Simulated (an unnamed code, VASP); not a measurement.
# Al2O3: VASP beside the unnamed code

File INCAR:

```
SYSTEM = Al2O3
ALGO = Normal
EDIFF = 1E-6
ENCUT = 600
GGA = RP
GGA_COMPAT = .FALSE.
ISIF = 2
ISMEAR = 0
IVDW = 12
LASPH = .TRUE.
LCHARG = .FALSE.
LREAL = .FALSE.
LWAVE = .FALSE.
NBANDS = 20
NELM = 120
PREC = Accurate
SIGMA = 0.05
```

Contents of KPOINTS:

```
k-points
0
G
  9 9 4
  0 0 0
```

The input POSCAR:

```
Al2O3
1.0
    2.9416895826      0.0000000000      0.0000000000
   -1.4708447913      2.5475779086      0.0000000000
    0.0000000000      0.0000000000      7.4858055969
Al O
2 3
Direct
    0.0000000000      0.0000000000      0.1907358529
    0.0000000000      0.0000000000      0.8092641471
    0.3333333333      0.6666666667      0.3046509742
    0.6666666667      0.3333333333      0.0000000000
    0.3333333333      0.6666666667      0.6953490258
```

Input for the unnamed code:

```yaml
crystal:
  lattice:
    - [2.9416895826, 0.0, 0.0]
    - [-1.4708447913, 2.5475779086, 0.0]
    - [0.0, 0.0, 7.4858055969]
  atoms:
    - { symbol: Al, position: [0.0, 0.0, 0.1907358529] }
    - { symbol: Al, position: [0.0, 0.0, 0.8092641471] }
    - { symbol: O, position: [0.3333333333, 0.6666666667, 0.3046509742] }
    - { symbol: O, position: [0.6666666667, 0.3333333333, 0.0] }
    - { symbol: O, position: [0.3333333333, 0.6666666667, 0.6953490258] }
kpoints:
  mp_grid: { grid: [9, 9, 4] }
hamiltonian:
  xc: rpbe
  pseudopotentials: { kind: paw, paw: { folder: soft_1 } }
  dispersion: d3bj
scf:
  occupations: { method: gaussian, width: 0.05 }
output:
  forces: true
  eigenvalues: true
  stress: true
```

Alike in both runs: task single point; functional RPBE; dispersion D3(BJ); k mesh 9 × 9 × 4; occupations gaussian, width 0.05 eV; no spin polarisation.

|  | VASP | unnamed code |
| --- | --- | --- |
| version | VASP 6.6.1 | unnamed code |
| potentials or method | VASP PAW PBE potentials, release 64 (Al, O) | scalar-relativistic, plane waves, PAW |
| plane-wave cutoff (eV) | 600 | 420 |
| valence electrons in the cell | 24 | 24 |

The unnamed code gave:

| Item | Value |
| --- | --- |
| gap on the k mesh at the Fermi level (eV) | 3.31 |
| pressure (GPa) | -25.3 |
| traceless stress, the component that is largest in VASP (GPa) | 2.02 |
| rms of the force components (eV/Å) | 1.300 |

Which values does VASP return?

gap on the k mesh at the Fermi level (eV): 3.27; pressure (GPa): -25.8; traceless stress, the component that is largest in VASP (GPa): 1.91; rms of the force components (eV/Å): 1.315.

VASP's potentials were made for PBE, not for RPBE. Atom by atom the forces differ by 0.016 eV/Å (rms over components).

Run times:

|  | VASP | unnamed code |
| --- | --- | --- |
| wall time | not given | 8.1 s |
| run on | 1 core | 1 thread |
| processor | Intel Xeon 8259CL | Arm Neoverse N1 |
| launch command | `mpirun -np 1 vasp_std > vasp.out` | `dft run input.yaml --threads 1 --pin off --max-ram 2048MiB --backend cpu --events-out ev --progress --plain --runs-dir out` |

Each time is that of a single run on a shared host, so it is rough. A run may also have computed things that aren't shown. The unnamed code was a development build.
